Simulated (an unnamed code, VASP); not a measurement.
## Ba2SnC6 in VASP and in the unnamed code

```xyz
9
Lattice="4.2571 0.0000 0.0000 0.0000 4.2571 0.0000 0.0000 0.0000 8.3419" Properties=species:S:1:pos:R:3 pbc="T T T"
Ba    0.0000    2.1286    4.1710
Ba    2.1286    0.0000    4.1710
Sn    2.1286    2.1286    0.0000
C     0.0000    2.1286    6.7956
C     2.1286    0.0000    6.7956
C     0.0000    2.1286    1.5463
C     2.1286    0.0000    1.5463
C     2.1286    2.1286    6.2009
C     2.1286    2.1286    2.1411
```

Alike in both runs: functional PBE; k mesh 4 × 4 × 2; occupations gaussian, width 0.1 eV; no spin polarisation.

The unnamed code relaxed the structure, and its values are those at the end. VASP's run is a single point on that final structure, the one shown.

|  | VASP | unnamed code |
| --- | --- | --- |
| version | VASP 6.6.1 | unnamed code |
| potentials or method | VASP PAW PBE potentials, release 64 (Ba_sv, Sn_d, C_h) | scalar-relativistic, plane waves, PAW |
| plane-wave cutoff (eV) | 1300 | 420 |
| valence electrons in the cell | 58 | 58 |

|  | VASP | unnamed code | unnamed code less VASP |
| --- | --- | --- | --- |
| gap on the k mesh at the Fermi level (eV) | none | none | - |
| pressure (GPa) | 2.0 | -0.1 | -2.10 |
| rms of the force components (eV/Å) | 0.073 | 0.011 | -0.0615 |

A gap of «none» marks a metal or a gap that the smearing closes.

The k mesh is coarse, so the values compare programs but aren't converged. Spin-orbit coupling is off throughout.

Cost of the runs:

- unnamed code: 151 s of wall time on 1 thread of an Intel Xeon at 2.5 GHz (Skylake/Cascade Lake), started by `dft run input.yaml --threads 1 --pin off --max-ram 2560MiB --backend cpu --events-out ev --progress --plain --runs-dir out`.

Each run was timed once on a host shared with other jobs, which can slow it. The unnamed code's time covers its whole relaxation, of 10 steps. The unnamed code was a development build.
